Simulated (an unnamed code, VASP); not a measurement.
## One calculation of Be, two programs

Contents of INCAR:

```
PREC = Accurate ; ENCUT = 520
EDIFF = 1E-7 ; ISMEAR = 0
SIGMA = 0.15 ; LREAL = False
LASPH = True ; NELM = 80
ALGO = Fast ; ISIF = 2
LWAVE = False ; LCHARG = False
GGA = PE ; IVDW = 12
NBANDS = 9
```

File KPOINTS:

```
Automatic mesh
0
Gamma
  24 24 12
```

POSCAR

```
Be
1.0
    2.1958187964      0.0000000000      0.0000000000
   -1.0979093982      1.9016348598      0.0000000000
    0.0000000000      0.0000000000      3.4710545157
Be
2
Direct
    0.3333333333      0.6666666667      0.2500000000
    0.6666666667      0.3333333333      0.7500000000
```

Input for the unnamed code:

```yaml
crystal:
  lattice:
    - [2.1958187964, 0.0, 0.0]
    - [-1.0979093982, 1.9016348598, 0.0]
    - [0.0, 0.0, 3.4710545157]
  atoms:
    - { symbol: Be, position: [0.3333333333, 0.6666666667, 0.25] }
    - { symbol: Be, position: [0.6666666667, 0.3333333333, 0.75] }
basis:
  ecutwfc: 520.0
kpoints:
  mp_grid: { grid: [24, 24, 12] }
hamiltonian:
  xc: pbe
  dispersion: d3bj
scf:
  occupations: { method: gaussian, width: 0.15 }
output:
  forces: true
  stress: true
  eigenvalues: true
```

Change from the starting cell: mode 4 frozen in at +0.000 Å, equal normal strain along x, y and z -0.0083.

Alike in both runs: task single point; functional PBE; dispersion D3(BJ); k mesh 24 × 24 × 12; occupations gaussian, width 0.15 eV; no spin polarisation.

|  | VASP | unnamed code |
| --- | --- | --- |
| version | VASP 6.6.1 | unnamed code |
| potentials or method | VASP PAW PBE potentials, release 64 (Be) | scalar-relativistic, plane waves, PAW |
| plane-wave cutoff (eV) | 520 | 520 |
| valence electrons in the cell | 4 | 4 |

The unnamed code gave:

* gap on the k mesh at the Fermi level (eV): none
* pressure (GPa): 3.5
* traceless stress, the component that is largest in VASP (GPa): -0.28

Q: What did VASP give for the same quantities?

A: gap on the k mesh at the Fermi level (eV): none; pressure (GPa): 3.7; traceless stress, the component that is largest in VASP (GPa): -0.26.

A gap of «none» marks a metal or a gap that the smearing closes.

Time and hardware:

- unnamed code: 3.4 s of wall time on 1 thread of an Arm Neoverse V1, started by `dft run input.yaml --threads 1 --pin off --max-ram 2048MiB --backend cpu --events-out ev --progress --plain --runs-dir out`.

Each run was timed once on a host shared with other jobs, which can slow it. A run may also have computed things that aren't shown. The unnamed code was a development build. These times show the scale of the cost.
